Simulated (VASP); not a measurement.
# Ti2CO2 in VASP: single point with PBE+D3(BJ)

Aim: the single point of Ti2CO2 with PBE+D3(BJ).

Program: VASP 6.6.1. These are calculated values, not measurements. Logs are shortened: lines on timing, memory, paths and dates and some standing lists are left out, and cuts for length are marked.

## 1. The cell of the first run

The cell holds a slab with vacuum, 5 atoms: a = 2.952 Å, b = 2.952 Å, c = 29.600 Å, α = 90.00°, β = 90.00°, γ = 120.00°.

## 2. Single point, PBE+D3(BJ)

Input file INCAR:

```
SYSTEM = Ti2CO2
  PREC = Accurate
  ENCUT = 520
  EDIFF = 1E-6
  ISMEAR = 0
  SIGMA = 0.04
  LREAL = .False.
  LASPH = .True.
  NELM = 120
  ALGO = Normal
  ISIF = 2
  LWAVE = .False.
  LCHARG = .False.
  LDIPOL = .True.
  IDIPOL = 3
  DIPOL = 0.5 0.5 0.336
  GGA = PE
  IVDW = 12
  NBANDS = 28
  GGA_COMPAT = .False.
  NELMDL = -8
```

Input file KPOINTS:

```
regular mesh
0
Gamma
  12 12 1
  0 0 0
```

Input file POSCAR:

```
Ti2CO2
1.0
    2.9520788954      0.0000000000      0.0000000000
   -1.4760394477      2.5565753174      0.0000000000
    0.0000000000      0.0000000000     29.6000000000
O Ti C
2 2 1
Direct
    0.6666666667      0.3333333333      0.2602956112
    0.3333333333      0.6666666667      0.4124688870
    0.3333333333      0.6666666667      0.2921709409
    0.6666666667      0.3333333333      0.3804334455
    0.0000000000      0.0000000000      0.3363960008
```

Potentials or basis: VASP PAW PBE potentials, release 64 (O, Ti_sv, C).

The run is started by

```bash
cat potpaw_PBE.64/O/POTCAR potpaw_PBE.64/Ti_sv/POTCAR potpaw_PBE.64/C/POTCAR > POTCAR
mpirun -np 1 vasp_std > vasp.out
```

OUTCAR:

```text
SYSTEM = Ti2CO2
   PREC = Accurate
   ENCUT = 520
   EDIFF = 1E-6
   ISMEAR = 0
   LREAL = .False.
   LASPH = .True.
   NELM = 120
   ISIF = 2
   GGA = PE
   IVDW = 12
   NELMDL = -8
 IVDW          = 12

 ion  position               nearest neighbor table
   1  0.667  0.333  0.260-   3 1.95   3 1.95   3 1.95
   2  0.333  0.667  0.412-   4 1.95   4 1.95   4 1.95
   3  0.333  0.667  0.292-   1 1.95   1 1.95   1 1.95   5 2.15   5 2.15   5 2.15
   4  0.667  0.333  0.380-   2 1.95   2 1.95   2 1.95   5 2.15   5 2.15   5 2.15
   5  0.000  0.000  0.336-   4 2.15   4 2.15   4 2.15   3 2.15   3 2.15   3 2.15

  LATTYP: Found a hexagonal cell.
 ALAT       =     2.9520788954
 C/A-ratio  =    10.0268322930

  Lattice vectors:

 A1 = (   2.9520788954,   0.0000000000,   0.0000000000)
 A2 = (  -1.4760394477,   2.5565753174,   0.0000000000)
 A3 = (   0.0000000000,   0.0000000000,  29.6000000000)

Analysis of symmetry for initial positions (statically):
=====================================================================
 Subroutine PRICEL returns:
 Original cell was already a primitive cell.

 Routine SETGRP: Setting up the symmetry group for a
 hexagonal supercell.

 Subroutine GETGRP returns: Found  6 space group operations
 (whereof  6 operations were pure point group operations)
 out of a pool of 24 trial point group operations.

The static configuration has the point symmetry C_3v.

Analysis of symmetry for dynamics (positions and initial velocities):
=====================================================================
 Subroutine PRICEL returns:
 Original cell was already a primitive cell.

 Routine SETGRP: Setting up the symmetry group for a
 hexagonal supercell.

 Subroutine GETGRP returns: Found  6 space group operations
 (whereof  6 operations were pure point group operations)
 out of a pool of 24 trial point group operations.

The dynamic configuration has the point symmetry C_3v.

 Subroutine INISYM returns: Found  6 space group operations
 (whereof  6 operations are pure point group operations),
 and found     1 'primitive' translations

----------------------------------------------------------------------------------------

                                     Primitive cell

  volume of cell :     223.3975

  direct lattice vectors                    reciprocal lattice vectors
     2.952078895  0.000000000  0.000000000     0.338744334  0.195574133  0.000000000
    -1.476039448  2.556575317  0.000000000     0.000000000  0.391148265  0.000000000
     0.000000000  0.000000000 29.600000000     0.000000000  0.000000000  0.033783784

  length of vectors
     2.952078895  2.952078895 29.600000000     0.391148265  0.391148265  0.033783784

  position of ions in fractional coordinates (direct lattice)
     0.666666667  0.333333333  0.260295611
     0.333333333  0.666666667  0.412468887
     0.333333333  0.666666667  0.292170941
     0.666666667  0.333333333  0.380433446
     0.000000000  0.000000000  0.336396001

  ion indices of the primitive-cell ions
   primitive index   ion index
                 1           1
                 2           2
                 3           3
                 4           4
                 5           5

----------------------------------------------------------------------------------------

 KPOINTS: regular mesh

Automatic generation of k-mesh.
 Grid dimensions read from file:
 generate k-points for:   12   12    1

 Generating k-lattice:

  Cartesian coordinates                     Fractional coordinates (reciprocal lattice)
     0.028228695  0.016297844  0.000000000     0.083333333  0.000000000  0.000000000
     0.000000000  0.032595689  0.000000000     0.000000000  0.083333333  0.000000000
     0.000000000  0.000000000  0.033783784     0.000000000  0.000000000  1.000000000

  Length of vectors
     0.032595689  0.032595689  0.033783784

  Shift w.r.t. Gamma in fractional coordinates (k-lattice)
     0.000000000  0.000000000  0.000000000

 Subroutine IBZKPT returns following result:
 ===========================================

 Found     19 irreducible k-points:

 Following reciprocal coordinates:
            Coordinates               Weight
  0.000000  0.000000  0.000000      1.000000
  0.083333  0.000000  0.000000      6.000000
  0.166667  0.000000  0.000000      6.000000
  0.250000  0.000000  0.000000      6.000000
  0.333333  0.000000  0.000000      6.000000
  0.416667  0.000000  0.000000      6.000000
[... 11 lines left out ...]
  0.333333  0.250000  0.000000     12.000000
  0.333333  0.333333  0.000000      2.000000
   k-points           NKPTS =     19   k-points in BZ     NKDIM =     19   number of bands    NBANDS=     28
   number of dos      NEDOS =    301   number of ions     NIONS =      5
   total plane-waves  NPLWV = 129024
   dimension x,y,z NGX =    24 NGY =   24 NGZ =  224
   dimension x,y,z NGXF=    48 NGYF=   48 NGZF=  448
   ions per type =               2   2   1
   NGX,Y,Z   is equivalent  to a cutoff of  13.52, 13.52, 12.58 a.u.
   NGXF,Y,Z  is equivalent  to a cutoff of  27.03, 27.03, 25.16 a.u.
 SYSTEM =  Ti2CO2
   PREC   = accura    normal or accurate (medium, high low for compatibility)
   ISTART =      0    job   : 0-new  1-cont  2-samecut
   ICHARG =      2    charge: 1-file 2-atom 10-const
   ISPIN  =      1    spin polarized calculation?
   LNONCOLLINEAR =      F non collinear calculations
   LSORBIT =      F    spin-orbit coupling
   LASPH  =      T    aspherical Exc in radial PAW
   ENCUT  =  520.0 eV  38.22 Ry    6.18 a.u.   5.49  5.49 55.04*2*pi/ulx,y,z
   NELM   =    120;   NELMIN=  2; NELMDL= -8     # of ELM steps
   EDIFF  = 0.1E-05   stopping-criterion for ELM
   LREAL  =      F    real-space projection
   EDIFFG = 0.1E-04   stopping-criterion for IOM
   NSW    =      0    number of steps for IOM
   IBRION =     -1    ionic relax: 0-MD 1-quasi-New 2-CG
   NFREE  =      0    steps in history (QN), initial steepest desc. (CG)
   ISIF   =      2    stress and relaxation
   ISYM   =      2    0-nonsym 1-usesym 2-fastsym
   POTIM  = 0.5000    time-step for ionic-motion
   TEBEG  =    0.0;   TEEND  =   0.0 temperature during run
   PSTRESS=    0.0 pullay stress
   NELECT =      40.0000    total number of electrons
   NUPDOWN=      -1.0000    fix difference up-down
   EMIN   =  10.00;   EMAX   =-10.00  energy-range for DOS
   EFERMI =   0.00;   METHOD = LEGACY
   ISMEAR =     0;   SIGMA  =   0.04  broadening in eV -4-tet -1-fermi 0-gaus
   EFERMI_NEDOS =   21; number of points for ismear=-14 and -15
   IALGO  =     38    algorithm
   IMIX   =      4    mixing-type and parameters
     AMIX     =   0.40;   BMIX     =  1.00
     AMIX_MAG =   1.60;   BMIX_MAG =  1.00
  volume/ion in A,a.u.               =      44.68       301.51
  Fermi-wavevector in a.u.,A,eV,Ry     =   0.922717  1.743683 11.584103  0.851408
  Thomas-Fermi vector in A             =   2.048275
   LORBIT       =      0    0 simple, 1 ext, 2 COOP (PROOUT), +10 PAW based schemes
   GGA     = PE    functional components
   LHFCALC =     F    Hartree Fock is set to
   AEXX    =    0.0000 exact exchange contribution
   IVDW    =    12    specifies the selected vdW correction
   LEPSILON=     F    determine dielectric tensor
   LRPA    =     F    only Hartree local field effects (RPA)
 non-spin polarized calculation
 Gauss-broadening in eV      SIGMA  =   0.04
  energy-cutoff  :      520.00
  volume of cell :      223.40
 maximum number of plane-waves:      6117
 NGX is ok and might be reduce to    24
   NGX = 11   NGY = 11   NGZ =111

 dipolmoment           0.000000      0.000000     -0.000421 electrons x Angstroem

 number of electron      39.9999999 magnetization

 dipolmoment           0.000000      0.000000      0.002160 electrons x Angstroem

 Free energy of the ion-electron system (eV)
  ---------------------------------------------------
  ext. energy  EPLUGINS =         0.00000000
  ---------------------------------------------------
  free energy    TOTEN  =       -44.91013418 eV

  energy without entropy =      -44.91008543  energy(sigma->0) =      -44.91010981

 E-fermi :  -2.7532     XC(G=0):  -3.0763

 val. band max:       -2.8174366923   @ k =   0.0000   0.0000   0.0000
 cond. band min:      -2.6845232489   @ k =   0.5000   0.0000   0.0000
 fundamental gap:      0.1329134435
 Fermi energy:        -2.7531569152

 k-point     1 :       0.0000    0.0000    0.0000
  band No.  band energies     occupation
      1     -60.4694      2.00000
      2     -60.4353      2.00000
      3     -36.8515      2.00000
      4     -36.6306      2.00000
      5     -36.4740      2.00000
      6     -36.4740      2.00000
[... 20 lines left out ...]
     27       0.6905      0.00000
     28       0.6905      0.00000

 k-point     2 :       0.0833    0.0000    0.0000
  band No.  band energies     occupation
      1     -60.4637      2.00000
      2     -60.4304      2.00000
      3     -36.8394      2.00000
      4     -36.6339      2.00000
      5     -36.5099      2.00000
      6     -36.4899      2.00000
[... 20 lines left out ...]
     27       0.6570      0.00000
     28       0.7322      0.00000

 k-point     3 :       0.1667    0.0000    0.0000
  band No.  band energies     occupation
      1     -60.4480      2.00000
      2     -60.4168      2.00000
      3     -36.8057      2.00000
      4     -36.6791      2.00000
      5     -36.6113      2.00000
      6     -36.5569      2.00000
[... 20 lines left out ...]
     27       0.7855      0.00000
     28       0.8051      0.00000

 k-point     4 :       0.2500    0.0000    0.0000
  band No.  band energies     occupation
      1     -60.4264      2.00000
      2     -60.3984      2.00000
      3     -36.8105      2.00000
      4     -36.7637      2.00000
      5     -36.7529      2.00000
      6     -36.5648      2.00000
[... 20 lines left out ...]
     27       0.8459      0.00000
     28       1.3794      0.00000

 k-point     5 :       0.3333    0.0000    0.0000
  band No.  band energies     occupation
      1     -60.4044      2.00000
      2     -60.3801      2.00000
      3     -36.9547      2.00000
      4     -36.9055      2.00000
      5     -36.7041      2.00000
      6     -36.5760      2.00000
[... 20 lines left out ...]
     27       0.8550      0.00000
     28       2.0375      0.00000

 k-point     6 :       0.4167    0.0000    0.0000
  band No.  band energies     occupation
      1     -60.3880      2.00000
      2     -60.3669      2.00000
      3     -37.0607      2.00000
      4     -37.0095      2.00000
      5     -36.6604      2.00000
      6     -36.6000      2.00000
[... 308 lines left out ...]
      5     -36.7086      2.00000
      6     -36.6591      2.00000
[... 20 lines left out ...]
     27       0.9445      0.00000
     28       2.1045      0.00000

 k-point    17 :       0.2500    0.2500    0.0000
  band No.  band energies     occupation
      1     -60.3820      2.00000
      2     -60.3621      2.00000
      3     -36.9744      2.00000
      4     -36.9554      2.00000
      5     -36.7232      2.00000
      6     -36.6839      2.00000
[... 20 lines left out ...]
     27       1.0923      0.00000
     28       2.1237      0.00000

 k-point    18 :       0.3333    0.2500    0.0000
  band No.  band energies     occupation
      1     -60.3737      2.00000
      2     -60.3557      2.00000
      3     -36.9864      2.00000
      4     -36.9575      2.00000
      5     -36.7877      2.00000
      6     -36.7350      2.00000
[... 20 lines left out ...]
     27       1.2198      0.00000
     28       1.9939      0.00000

 k-point    19 :       0.3333    0.3333    0.0000
  band No.  band energies     occupation
      1     -60.3706      2.00000
      2     -60.3533      2.00000
      3     -36.9451      2.00000
      4     -36.9257      2.00000
      5     -36.8569      2.00000
      6     -36.7882      2.00000
[... 20 lines left out ...]
     27       1.6134      0.00000
     28       1.6368      0.00000

------------------------ aborting loop because EDIFF is reached ----------------------------------------

 vacuum level on the upper side and lower side of the slab       (xc-potential included)         0.017        -0.034

 Edisp (eV)   -1.21698

 E8    (eV) :    -0.5300

  FORCE on cell =-STRESS in cart. coord.  units (eV):
  Direction    XX          YY          ZZ          XY          YZ          ZX
  --------------------------------------------------------------------------------------
  -------------------------------------------------------------------------------------
  Total       3.67301     3.67301     0.12653     0.00000     0.00000     0.00000
  in kB      26.34237    26.34237     0.90747     0.00000     0.00000     0.00000
  external pressure =       17.86 kB  Pullay stress =        0.00 kB

 VOLUME and BASIS-vectors are now :
 -----------------------------------------------------------------------------
  energy-cutoff  :      520.00
  volume of cell :      223.40
      direct lattice vectors                 reciprocal lattice vectors
     2.952078895  0.000000000  0.000000000     0.338744334  0.195574133  0.000000000
    -1.476039448  2.556575317  0.000000000     0.000000000  0.391148265  0.000000000
     0.000000000  0.000000000 29.600000000     0.000000000  0.000000000  0.033783784

 POSITION                                       TOTAL-FORCE (eV/Angst)
 -----------------------------------------------------------------------------------
      1.47604      0.85219      7.70475        -0.000000      0.000000     -0.043183
     -0.00000      1.70438     12.20908        -0.000000      0.000000     -0.023678
     -0.00000      1.70438      8.64826        -0.000000      0.000000      0.008314
      1.47604      0.85219     11.26083         0.000000     -0.000000      0.118146
      0.00000      0.00000      9.95732        -0.000000      0.000000     -0.059599
 -----------------------------------------------------------------------------------
    total drift:                                0.000000      0.000000     -0.000124

  FREE ENERGIE OF THE ION-ELECTRON SYSTEM (eV)
  ---------------------------------------------------
  free  energy   TOTEN  =       -46.1271116644 eV

  energy  without entropy=      -46.1270629119  energy(sigma->0) =      -46.12708729

 vacuum level on the upper side and lower side of the slab         3.156         3.104
```

Wall time 3.3 min (1 thread of Intel Xeon Platinum 8259CL at 2.50GHz (Skylake/Cascade Lake), shared host); peak memory 0.42 GiB.

What came out:

| Item | Value |
| --- | --- |
| Free energy | -46.1271 eV |
| Largest force | 0.118 eV/Å |
| Band gap on the k mesh | 0.13 eV (least direct gap 0.70 eV) |
| Dispersion energy per atom | -0.243 eV |

Forces in eV/Å, atoms in the order of the input:
```
O    0.000  0.000 -0.043
O    0.000  0.000 -0.024
Ti   0.000  0.000  0.008
Ti   0.000  0.000  0.118
C    0.000  0.000 -0.060
```

Levels at points of the mesh, in eV from the valence-band top:
```
           k point  band 17  band 18  band 19  band 20  band 21  band 22  band 23  band 24
(0.00, 0.00, 0.00)    -4.65    -1.32     0.00     0.00     0.70     0.70     1.49     1.51
(0.50, 0.00, 0.00)    -4.19    -3.86    -2.04    -1.46     0.13     1.50     2.39     2.45
```
